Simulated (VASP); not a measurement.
# Ca in VASP: single point with PBEsol

Aim: the single point of Ca with PBEsol.

Program: VASP 6.6.1. These are calculated values, not measurements. Logs are shortened: lines on timing, memory, paths and dates and some standing lists are left out, and cuts for length are marked.

## (1) The cell of the first run

The cell holds a single atom in a box, 1 atom: a = 14.000 Å, b = 14.400 Å, c = 14.800 Å, α = 90.00°, β = 90.00°, γ = 90.00°.

## (2) Single point, PBEsol, collinear spin, zero start

The input, INCAR:

```
SYSTEM = Ca
ALGO = Normal ; EDIFF = 1E-6
ENCUT = 400 ; GGA = PS
GGA_COMPAT = .False. ; ISIF = 2
ISMEAR = -1 ; ISPIN = 2
ISYM = 0 ; LASPH = .True.
LCHARG = .False. ; LORBIT = 11
LREAL = .False. ; LWAVE = .False.
MAGMOM = 0.01 ; NBANDS = 15
NELM = 200 ; PREC = Accurate
SIGMA = 0.01
```

The input, KPOINTS:

```
k-points
0
Gamma
  1 1 1
  0 0 0
```

The input, POSCAR:

```
Ca
1.0
   14.0000000000      0.0000000000      0.0000000000
    0.0000000000     14.4000000000      0.0000000000
    0.0000000000      0.0000000000     14.8000000000
Ca
1
Direct
    0.5000000000      0.5000000000      0.5000000000
```

Potentials or basis: VASP PAW PBE potentials, release 64 (Ca_sv).

Started as:

```sh
cat potpaw_PBE.64/Ca_sv/POTCAR > POTCAR
mpirun -np 1 vasp_gam > vasp.out
```

OUTCAR:

```text
SYSTEM = Ca
   EDIFF = 1E-6
   ENCUT = 400
   GGA = PS
   ISIF = 2
   ISMEAR = -1
   ISPIN = 2
   ISYM = 0
   LASPH = .True.
   LORBIT = 11
   LREAL = .False.
   NELM = 200
   PREC = Accurate

 ion  position               nearest neighbor table
   1  0.500  0.500  0.500-

IMPORTANT INFORMATION: All symmetrisations will be switched off!
NOSYMM: (Re-)initialisation of all symmetry stuff for point group C_1.

----------------------------------------------------------------------------------------

                                     Primitive cell

  volume of cell :    2983.6800

  direct lattice vectors                    reciprocal lattice vectors
    14.000000000  0.000000000  0.000000000     0.071428571  0.000000000  0.000000000
     0.000000000 14.400000000  0.000000000     0.000000000  0.069444444  0.000000000
     0.000000000  0.000000000 14.800000000     0.000000000  0.000000000  0.067567568

  length of vectors
    14.000000000 14.400000000 14.800000000     0.071428571  0.069444444  0.067567568

  position of ions in fractional coordinates (direct lattice)
     0.500000000  0.500000000  0.500000000

  ion indices of the primitive-cell ions
   primitive index   ion index
                 1           1

----------------------------------------------------------------------------------------

 KPOINTS: k-points

Automatic generation of k-mesh.
 Grid dimensions read from file:
 generate k-points for:    1    1    1

 Generating k-lattice:

  Cartesian coordinates                     Fractional coordinates (reciprocal lattice)
     0.071428571  0.000000000  0.000000000     1.000000000  0.000000000  0.000000000
     0.000000000  0.069444444  0.000000000     0.000000000  1.000000000  0.000000000
     0.000000000  0.000000000  0.067567568     0.000000000  0.000000000  1.000000000

  Length of vectors
     0.071428571  0.069444444  0.067567568

  Shift w.r.t. Gamma in fractional coordinates (k-lattice)
     0.000000000  0.000000000  0.000000000

 Subroutine IBZKPT returns following result:
 ===========================================

 Found      1 irreducible k-points:

 Following reciprocal coordinates:
            Coordinates               Weight
  0.000000  0.000000  0.000000      1.000000
[... 37 lines left out ...]
     AMIX     =   0.40;   BMIX     =  1.00
     AMIX_MAG =   1.60;   BMIX_MAG =  1.00
  volume/ion in A,a.u.               =    2983.68     20134.87
  Fermi-wavevector in a.u.,A,eV,Ry     =   0.244995  0.462974  0.816657  0.060023
  Thomas-Fermi vector in A             =   1.055438
   LORBIT       =     11    0 simple, 1 ext, 2 COOP (PROOUT), +10 PAW based schemes
   GGA     = PS    functional components
   LHFCALC =     F    Hartree Fock is set to
   AEXX    =    0.0000 exact exchange contribution
   IVDW    =     0    specifies the selected vdW correction
   LEPSILON=     F    determine dielectric tensor
   LRPA    =     F    only Hartree local field effects (RPA)
 spin polarized calculation
  energy-cutoff  :      400.00
  volume of cell :     2983.68
 maximum number of plane-waves:     27122
 NGX is ok and might be reduce to    90

 number of electron      10.0000000 magnetization       0.0100000

 number of electron       9.9999999 magnetization       0.0000489

 number of electron       9.9999999 magnetization      -0.0002405

 Free energy of the ion-electron system (eV)
  ---------------------------------------------------
  ext. energy  EPLUGINS =         0.00000000
  ---------------------------------------------------
  free energy    TOTEN  =        -0.02963514 eV

  energy without entropy =       -0.02963514  energy(sigma->0) =       -0.02963514

 E-fermi :  -3.4101     XC(G=0):  -0.5583

 val. band max:       -3.6633290710   @ k =   0.0000   0.0000   0.0000
 cond. band min:      -1.8591231496   @ k =   0.0000   0.0000   0.0000
 fundamental gap:      1.8042059215
 Fermi energy:        -3.4101282750

 spin component 1

 k-point     1 :       0.0000    0.0000    0.0000
  band No.  band energies     occupation
      1     -46.8570      1.00000
      2     -27.8467      1.00000
      3     -27.8467      1.00000
      4     -27.8467      1.00000
      5      -3.6633      1.00000
      6      -1.8591      0.00000
      7      -1.8590      0.00000
      8      -1.8587      0.00000
      9      -1.8586      0.00000
     10      -1.8586      0.00000
     11      -1.2814      0.00000
     12      -1.2799      0.00000
     13      -1.2781      0.00000
     14      -0.1652      0.00000
     15       0.4199      0.00000
 Fermi energy:        -3.4101282750

 spin component 2

 k-point     1 :       0.0000    0.0000    0.0000
  band No.  band energies     occupation
      1     -46.8570      1.00000
      2     -27.8467      1.00000
      3     -27.8467      1.00000
      4     -27.8467      1.00000
      5      -3.6634      1.00000
      6      -1.8591      0.00000
      7      -1.8590      0.00000
      8      -1.8587      0.00000
      9      -1.8587      0.00000
     10      -1.8586      0.00000
     11      -1.2817      0.00000
     12      -1.2803      0.00000
     13      -1.2785      0.00000
     14      -0.1494      0.00000
     15       0.4235      0.00000

------------------------ aborting loop because EDIFF is reached ----------------------------------------

  FORCE on cell =-STRESS in cart. coord.  units (eV):
  Direction    XX          YY          ZZ          XY          YZ          ZX
  --------------------------------------------------------------------------------------
  -------------------------------------------------------------------------------------
  Total       -0.0187034     -0.0183852     -0.0175686     -0.0000197     -0.0000098     -0.0000110
  in kB       -0.0100434     -0.0098725     -0.0094340     -0.0000106     -0.0000052     -0.0000059
  external PRESSURE =      -0.0097833 kB  Pullay stress =       0.0000000 kB

 VOLUME and BASIS-vectors are now :
 -----------------------------------------------------------------------------
  energy-cutoff  :      400.00
  volume of cell :     2983.68
      direct lattice vectors                 reciprocal lattice vectors
    14.000000000  0.000000000  0.000000000     0.071428571  0.000000000  0.000000000
     0.000000000 14.400000000  0.000000000     0.000000000  0.069444444  0.000000000
     0.000000000  0.000000000 14.800000000     0.000000000  0.000000000  0.067567568

 POSITION                                       TOTAL-FORCE (eV/Angst)
 -----------------------------------------------------------------------------------
      7.00000      7.20000      7.40000        -0.000002      0.000005     -0.000028
 -----------------------------------------------------------------------------------
    total drift:                               -0.000002      0.000005     -0.000028

  FREE ENERGIE OF THE ION-ELECTRON SYSTEM (eV)
  ---------------------------------------------------
  free  energy   TOTEN  =        -0.0296351408 eV

  energy  without entropy=       -0.0296351408  energy(sigma->0) =       -0.02963514

 total charge

# of ion       s       p       d       tot
------------------------------------------
    1        2.187   5.789   0.000   7.976

 magnetization (x)

# of ion       s       p       d       tot
------------------------------------------
    1       -0.000   0.000   0.000  -0.000
```

Wall time 4.2 min (1 thread of Intel Xeon 8481C, shared host); peak memory 1.9 GiB.

What came out:

```
Free energy                                           : -0.0296 eV
Pressure                                              : 0.0 GPa
Band gap on the k mesh                                : 1.80 eV
Net moment                                            : 0.00 μB per cell
Valence electrons inside the program's atomic spheres : Ca 7.98
```

Caveat: the PAW data sets were made with another functional, which shifts forces and pressure a little.
